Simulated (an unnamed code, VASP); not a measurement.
# Two plane-wave programs on PtS2

```
CELL_PARAMETERS angstrom
3.54153 0.00000 0.00000
-1.77076 3.06705 0.00000
0.00000 0.00000 22.46706
ATOMIC_POSITIONS crystal
S 0.66667 0.33333 0.20029
S 0.33333 0.66667 0.31083
S 0.50000 0.00000 0.47953
S 0.83333 0.66667 0.59007
Pt 0.00000 0.00000 0.25556
Pt 0.16667 0.33333 0.53480
```

Alike in both runs: task single point; functional PBE; dispersion D3(BJ); k mesh 9 × 9 × 1; occupations gaussian, width 0.05 eV; no spin polarisation.

|  | VASP | unnamed code |
| --- | --- | --- |
| version | VASP 6.6.1 | unnamed code |
| potentials or method | VASP PAW PBE potentials, release 64 (S, Pt) | scalar-relativistic, plane waves, PAW |
| plane-wave cutoff (eV) | 520 | 420 |
| valence electrons in the cell | 44 | 60 |

|  | VASP | unnamed code | unnamed code less VASP |
| --- | --- | --- | --- |
| gap on the k mesh at the Fermi level (eV) | 1.57 | 1.57 | -0.006 |
| least direct gap on the mesh (eV) | 1.66 | 1.66 | -0.006 |
| rms of the force components (eV/Å) | 0.023 | 0.024 | +0.0012 |

VASP's potentials hold 44 valence electrons a cell and the unnamed code's 60, so a difference there can come from the potentials and not from the codes.

Spin-orbit coupling is off throughout.

Time and hardware:

|  | VASP | unnamed code |
| --- | --- | --- |
| wall time | not given | 22 s |
| run on | 1 core | 1 thread |
| processor | AMD EPYC 7R43 (Zen 3) | Arm Neoverse V2 |
| launch command | `mpirun -np 1 vasp_std > vasp.out` | `dft run input.yaml --threads 1 --pin off --max-ram 3072MiB --backend cpu --events-out ev --progress --plain --runs-dir out` |

Each run was timed once on a host shared with other jobs, which can slow it. A run may also have computed things that aren't shown. The unnamed code was a development build.
